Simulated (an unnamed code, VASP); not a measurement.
# Two plane-wave programs on FeSi

```
Fe Si
1.0
     0.00000    2.58770    2.58770
     2.58770    0.00000    2.58770
     2.58770    2.58770    0.00000
Fe Si
1 1
Direct
  0.00000 0.00000 0.00000
  0.25000 0.25000 0.25000
```

Alike in both runs: task single point; functional r2SCAN; k mesh 14 × 14 × 14; occupations gaussian, width 0.1 eV; collinear spin.

|  | VASP | unnamed code |
| --- | --- | --- |
| version | VASP 6.6.1 | unnamed code |
| potentials or method | VASP PAW PBE potentials, release 64 (Fe, Si) | scalar-relativistic, plane waves, PAW |
| plane-wave cutoff (eV) | 520 | 500 |
| valence electrons in the cell | 12 | 20 |

VASP gave:

| Item | Value |
| --- | --- |
| gap on the k mesh at the Fermi level (eV) | none |
| pressure (GPa) | 6.2 |
| net moment per atom (μB) | 1.00 |
| size of the moment on the site where the two differ most (μB) | 2.24 |

Problem. Estimate the unnamed code's values.

Solution. gap on the k mesh at the Fermi level (eV): none; pressure (GPa): 6.5; net moment per atom (μB): 1.01; size of the moment on the site where the two differ most (μB): 2.16.

VASP's potentials were made for PBE, not for r2SCAN. Site moments also hang on the region over which each program counts them. A gap of «none» marks a metal or a gap that the smearing closes. The functional is the same, so the differences come from potentials, cutoffs and numerics. VASP's potentials hold 12 valence electrons a cell and the unnamed code's 20, so a difference there can come from the potentials and not from the codes. The unnamed code's warnings: stability check not made.

Run times:

|  | VASP | unnamed code |
| --- | --- | --- |
| wall time | not given | 99 s |
| run on | 1 core | 1 thread |
| processor | Intel Xeon 6975P-C (Granite Rapids) | Intel Xeon at 2.5 GHz (Skylake/Cascade Lake) |
| launch command | `mpirun -np 1 vasp_std > vasp.out` | `dft run input.yaml --threads 1 --pin off --max-ram 2560MiB --backend cpu --events-out ev --progress --plain --runs-dir out` |

Each run was timed once on a host shared with other jobs, which can slow it. A run may also have computed things that aren't shown. The unnamed code was a development build.
